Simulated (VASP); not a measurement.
# LuPt2 (Fm-3m) in VASP: single point with PBE

Aim: the single point of LuPt2 with PBE.

All numbers are computed with VASP 6.6.1; they aren't measurements. Logs are shortened: lines on timing, memory, paths and dates and some standing lists are left out, and cuts for length are marked.

### 1 The cell of the first run

The structure is cubic, space group Fm-3m (No. 225). Conventional cell: a = 5.745 Å, b = 5.745 Å, c = 5.745 Å, α = 90.00°, β = 90.00°, γ = 90.00°. Within 3.3 Å of Lu (site symmetry m-3m) lie 8 Pt at 2.49 Å. Pt (site symmetry -43m) has 4 Lu at 2.49 Å and 6 Pt at 2.87 Å within 3.3 Å.

### 2 Single point, PBE

File INCAR:

```
SYSTEM = LuPt2
ALGO = Normal
EDIFF = 1E-6
ENCUT = 600
GGA = PE
GGA_COMPAT = .FALSE.
ISIF = 2
ISMEAR = -1
LASPH = .TRUE.
LCHARG = .TRUE.
LELF = .TRUE.
LREAL = .FALSE.
LVHAR = .TRUE.
LWAVE = .FALSE.
NBANDS = 30
NELM = 120
PREC = Accurate
SIGMA = 0.1
```

File KPOINTS:

```
k-points
0
G
  10 10 10
  0 0 0
```

File POSCAR:

```
LuPt2
1.0
    0.0000000000      2.8724730000      2.8724730000
    2.8724730000      0.0000000000      2.8724730000
    2.8724730000      2.8724730000      0.0000000000
Lu Pt
1 2
Direct
    0.0000000000      0.0000000000      0.0000000000
    0.2500000000      0.2500000000      0.2500000000
    0.7500000000      0.7500000000      0.7500000000
```

Potentials or basis: VASP PAW PBE potentials, release 64 (Lu, Pt).

The run is started by

```
$ cat potpaw_PBE.64/Lu/POTCAR potpaw_PBE.64/Pt/POTCAR > POTCAR
$ mpirun -np 1 vasp_std > vasp.out
```

OUTCAR:

```text
SYSTEM = LuPt2
   EDIFF = 1E-6
   ENCUT = 600
   GGA = PE
   ISIF = 2
   ISMEAR = -1
   LASPH = .TRUE.
   LREAL = .FALSE.
   NELM = 120
   PREC = Accurate

 ion  position               nearest neighbor table
   1  0.000  0.000  0.000-   2 2.49   3 2.49   3 2.49   3 2.49   3 2.49   2 2.49   2 2.49   2 2.49

   2  0.250  0.250  0.250-   1 2.49   1 2.49   1 2.49   1 2.49   3 2.87   3 2.87   3 2.87   3 2.87
                             3 2.87   3 2.87
   3  0.750  0.750  0.750-   1 2.49   1 2.49   1 2.49   1 2.49   2 2.87   2 2.87   2 2.87   2 2.87
                             2 2.87   2 2.87

  LATTYP: Found a face centered cubic cell.
 ALAT       =     5.7449460000

  Lattice vectors:

 A1 = (   0.0000000000,   2.8724730000,   2.8724730000)
 A2 = (   2.8724730000,   0.0000000000,   2.8724730000)
 A3 = (   2.8724730000,   2.8724730000,   0.0000000000)

Analysis of symmetry for initial positions (statically):
=====================================================================
 Subroutine PRICEL returns:
 Original cell was already a primitive cell.

 Routine SETGRP: Setting up the symmetry group for a
 face centered cubic supercell.

 Subroutine GETGRP returns: Found 48 space group operations
 (whereof 48 operations were pure point group operations)
 out of a pool of 48 trial point group operations.

The static configuration has the point symmetry O_h .

Analysis of symmetry for dynamics (positions and initial velocities):
=====================================================================
 Subroutine PRICEL returns:
 Original cell was already a primitive cell.

 Routine SETGRP: Setting up the symmetry group for a
 face centered cubic supercell.

 Subroutine GETGRP returns: Found 48 space group operations
 (whereof 48 operations were pure point group operations)
 out of a pool of 48 trial point group operations.

The dynamic configuration has the point symmetry O_h .

 Subroutine INISYM returns: Found 48 space group operations
 (whereof 48 operations are pure point group operations),
 and found     1 'primitive' translations

----------------------------------------------------------------------------------------

                                     Primitive cell

  volume of cell :      47.4021

  direct lattice vectors                    reciprocal lattice vectors
     0.000000000  2.872473000  2.872473000    -0.174066040  0.174066040  0.174066040
     2.872473000  0.000000000  2.872473000     0.174066040 -0.174066040  0.174066040
     2.872473000  2.872473000  0.000000000     0.174066040  0.174066040 -0.174066040

  length of vectors
     4.062290274  4.062290274  4.062290274     0.301491225  0.301491225  0.301491225

  position of ions in fractional coordinates (direct lattice)
     0.000000000  0.000000000  0.000000000
     0.250000000  0.250000000  0.250000000
     0.750000000  0.750000000  0.750000000

  ion indices of the primitive-cell ions
   primitive index   ion index
                 1           1
                 2           2
                 3           3

----------------------------------------------------------------------------------------

 KPOINTS: k-points

Automatic generation of k-mesh.
 Grid dimensions read from file:
 generate k-points for:   10   10   10

 Generating k-lattice:

  Cartesian coordinates                     Fractional coordinates (reciprocal lattice)
    -0.017406604  0.017406604  0.017406604     0.100000000  0.000000000  0.000000000
     0.017406604 -0.017406604  0.017406604     0.000000000  0.100000000  0.000000000
     0.017406604  0.017406604 -0.017406604     0.000000000  0.000000000  0.100000000

  Length of vectors
     0.030149123  0.030149123  0.030149123

  Shift w.r.t. Gamma in fractional coordinates (k-lattice)
     0.000000000  0.000000000  0.000000000

 Subroutine IBZKPT returns following result:
 ===========================================

 Found     47 irreducible k-points:

 Following reciprocal coordinates:
            Coordinates               Weight
  0.000000  0.000000  0.000000      1.000000
  0.100000  0.000000  0.000000      8.000000
  0.200000  0.000000  0.000000      8.000000
  0.300000  0.000000  0.000000      8.000000
  0.400000  0.000000  0.000000      8.000000
  0.500000  0.000000  0.000000      4.000000
[... 16 lines left out ...]
  0.300000  0.300000  0.000000      6.000000
  0.400000  0.300000  0.000000     24.000000
 [... further k-points ...]
   k-points           NKPTS =     47   k-points in BZ     NKDIM =     47   number of bands    NBANDS=     30
   number of dos      NEDOS =    301   number of ions     NIONS =      3
   total plane-waves  NPLWV =  32768
   dimension x,y,z NGX =    32 NGY =   32 NGZ =   32
   dimension x,y,z NGXF=    64 NGYF=   64 NGZF=   64
   ions per type =               1   2
   NGX,Y,Z   is equivalent  to a cutoff of  13.10, 13.10, 13.10 a.u.
   NGXF,Y,Z  is equivalent  to a cutoff of  26.19, 26.19, 26.19 a.u.
 SYSTEM =  LuPt2
   PREC   = accura    normal or accurate (medium, high low for compatibility)
   ISTART =      0    job   : 0-new  1-cont  2-samecut
   ICHARG =      2    charge: 1-file 2-atom 10-const
   ISPIN  =      1    spin polarized calculation?
   LNONCOLLINEAR =      F non collinear calculations
   LSORBIT =      F    spin-orbit coupling
   LASPH  =      T    aspherical Exc in radial PAW
   ENCUT  =  600.0 eV  44.10 Ry    6.64 a.u.   8.11  8.11  8.11*2*pi/ulx,y,z
   NELM   =    120;   NELMIN=  2; NELMDL= -5     # of ELM steps
   EDIFF  = 0.1E-05   stopping-criterion for ELM
   LREAL  =      F    real-space projection
   EDIFFG = 0.1E-04   stopping-criterion for IOM
   NSW    =      0    number of steps for IOM
   IBRION =     -1    ionic relax: 0-MD 1-quasi-New 2-CG
   NFREE  =      0    steps in history (QN), initial steepest desc. (CG)
   ISIF   =      2    stress and relaxation
   ISYM   =      2    0-nonsym 1-usesym 2-fastsym
   POTIM  = 0.5000    time-step for ionic-motion
   TEBEG  =    0.0;   TEEND  =   0.0 temperature during run
   PSTRESS=    0.0 pullay stress
   NELECT =      45.0000    total number of electrons
   NUPDOWN=      -1.0000    fix difference up-down
   EMIN   =  10.00;   EMAX   =-10.00  energy-range for DOS
   EFERMI =   0.00;   METHOD = LEGACY
   ISMEAR =    -1;   SIGMA  =   0.10  broadening in eV -4-tet -1-fermi 0-gaus
   EFERMI_NEDOS =   21; number of points for ismear=-14 and -15
   IALGO  =     38    algorithm
   IMIX   =      4    mixing-type and parameters
     AMIX     =   0.40;   BMIX     =  1.00
     AMIX_MAG =   1.60;   BMIX_MAG =  1.00
  volume/ion in A,a.u.               =      15.80       106.63
  Fermi-wavevector in a.u.,A,eV,Ry     =   1.608964  3.040501 35.222297  2.588766
  Thomas-Fermi vector in A             =   2.704750
   LORBIT       =      0    0 simple, 1 ext, 2 COOP (PROOUT), +10 PAW based schemes
   GGA     = PE    functional components
   LHFCALC =     F    Hartree Fock is set to
   AEXX    =    0.0000 exact exchange contribution
   IVDW    =     0    specifies the selected vdW correction
   LEPSILON=     F    determine dielectric tensor
   LRPA    =     F    only Hartree local field effects (RPA)
 non-spin polarized calculation
  energy-cutoff  :      600.00
  volume of cell :       47.40
 maximum number of plane-waves:      1596
   NGX = 17   NGY = 17   NGZ = 17

 number of electron      45.0000004 magnetization

 Free energy of the ion-electron system (eV)
  ---------------------------------------------------
  ext. energy  EPLUGINS =         0.00000000
  ---------------------------------------------------
  free energy    TOTEN  =       -15.56542148 eV

  energy without entropy =      -15.53942197  energy(sigma->0) =      -15.55242173

 E-fermi :   8.7472     XC(G=0): -13.2478

 val. band max:        8.6341182018   @ k =  -0.3000   0.3000   0.1000
 cond. band min:       8.7911652196   @ k =   0.5000   0.3000   0.0000
 fundamental gap:      0.1570470178
 Fermi energy:         8.7472122960

 k-point     1 :       0.0000    0.0000    0.0000
  band No.  band energies     occupation
      1     -46.2073      2.00000
      2     -17.3115      2.00000
      3     -17.3115      2.00000
      4     -17.3115      2.00000
      5      -0.1884      2.00000
      6       2.0445      2.00000
[... 22 lines left out ...]
     29      19.0083      0.00000
     30      19.8357      0.00000

 k-point     2 :       0.1000    0.0000    0.0000
  band No.  band energies     occupation
      1     -46.2063      2.00000
      2     -17.3177      2.00000
      3     -17.3088      2.00000
      4     -17.3088      2.00000
      5       0.0259      2.00000
      6       2.1299      2.00000
[... 22 lines left out ...]
     29      18.6787      0.00000
     30      20.0971      0.00000

 k-point     3 :       0.2000    0.0000    0.0000
  band No.  band energies     occupation
      1     -46.2037      2.00000
      2     -17.3333      2.00000
      3     -17.3017      2.00000
      4     -17.3017      2.00000
      5       0.6336      2.00000
      6       2.3839      2.00000
[... 22 lines left out ...]
     29      19.8019      0.00000
     30      20.0527      0.00000

 k-point     4 :       0.3000    0.0000    0.0000
  band No.  band energies     occupation
      1     -46.2005      2.00000
      2     -17.3511      2.00000
      3     -17.2929      2.00000
      4     -17.2929      2.00000
      5       1.5221      2.00000
      6       2.7963      2.00000
[... 22 lines left out ...]
     29      18.1085      0.00000
     30      20.2630      0.00000

 k-point     5 :       0.4000    0.0000    0.0000
  band No.  band energies     occupation
      1     -46.1979      2.00000
      2     -17.3643      2.00000
      3     -17.2857      2.00000
      4     -17.2857      2.00000
      5       2.4889      2.00000
      6       3.3376      2.00000
[... 22 lines left out ...]
     29      17.1241      0.00000
     30      19.4879      0.00000
[... 526 lines left out ...]
     29      17.7251      0.00000
     30      19.1488      0.00000

 k-point    22 :      -0.2000    0.2000    0.0000
  band No.  band energies     occupation
      1     -46.1994      2.00000
      2     -17.3465      2.00000
      3     -17.2988      2.00000
      4     -17.2921      2.00000
      5       1.6675      2.00000
      6       2.7298      2.00000
[... 22 lines left out ...]
     29      18.6821      0.00000
     30      19.5720      0.00000

 k-point    23 :       0.3000    0.3000    0.0000
  band No.  band energies     occupation
      1     -46.1983      2.00000
      2     -17.3899      2.00000
      3     -17.2746      2.00000
      4     -17.2746      2.00000
      5       1.8547      2.00000
      6       2.4644      2.00000
[... 22 lines left out ...]
     29      17.9154      0.00000
     30      17.9154      0.00000

 k-point    24 :       0.4000    0.3000    0.0000
  band No.  band energies     occupation
      1     -46.1963      2.00000
      2     -17.3989      2.00000
      3     -17.2723      2.00000
      4     -17.2677      2.00000
      5       2.2842      2.00000
      6       2.6219      2.00000
[... 22 lines left out ...]
     29      16.9718      0.00000
     30      17.5999      0.00000

 [... further k-points ...]

------------------------ aborting loop because EDIFF is reached ----------------------------------------

  FORCE on cell =-STRESS in cart. coord.  units (eV):
  Direction    XX          YY          ZZ          XY          YZ          ZX
  --------------------------------------------------------------------------------------
  -------------------------------------------------------------------------------------
  Total       21.3189171     21.3189171     21.3189171     -0.0000000     -0.0000000      0.0000000
  in kB      720.5727966    720.5727966    720.5727966     -0.0000000     -0.0000000      0.0000000
  external PRESSURE =     720.5727966 kB  Pullay stress =       0.0000000 kB

 VOLUME and BASIS-vectors are now :
 -----------------------------------------------------------------------------
  energy-cutoff  :      600.00
  volume of cell :       47.40
      direct lattice vectors                 reciprocal lattice vectors
     0.000000000  2.872473000  2.872473000    -0.174066040  0.174066040  0.174066040
     2.872473000  0.000000000  2.872473000     0.174066040 -0.174066040  0.174066040
     2.872473000  2.872473000  0.000000000     0.174066040  0.174066040 -0.174066040

 POSITION                                       TOTAL-FORCE (eV/Angst)
 -----------------------------------------------------------------------------------
      0.00000      0.00000      0.00000        -0.000000      0.000000     -0.000000
      1.43624      1.43624      1.43624        -0.000000     -0.000000     -0.000000
      4.30871      4.30871      4.30871         0.000000      0.000000      0.000000
 -----------------------------------------------------------------------------------
    total drift:                                0.000000     -0.000000      0.000000

  FREE ENERGIE OF THE ION-ELECTRON SYSTEM (eV)
  ---------------------------------------------------
  free  energy   TOTEN  =       -15.5654214821 eV

  energy  without entropy=      -15.5394219719  energy(sigma->0) =      -15.55242173
```

Wall time 70 s (1 thread of Intel Xeon 8481C, shared host); peak memory 0.24 GiB.

What came out:

```yaml
Free_energy: -15.5654 eV
Pressure: 72.1 GPa
Band_gap_on_the_k_mesh: zero (an odd number of electrons rules out a gap without spin polarisation)
```

Caveat: the cell stands under pressure; spin-orbit coupling is left out, which moves the levels of the heavy elements.

The gap in the log of VASP goes by the Fermi energy; the results here count the filled bands.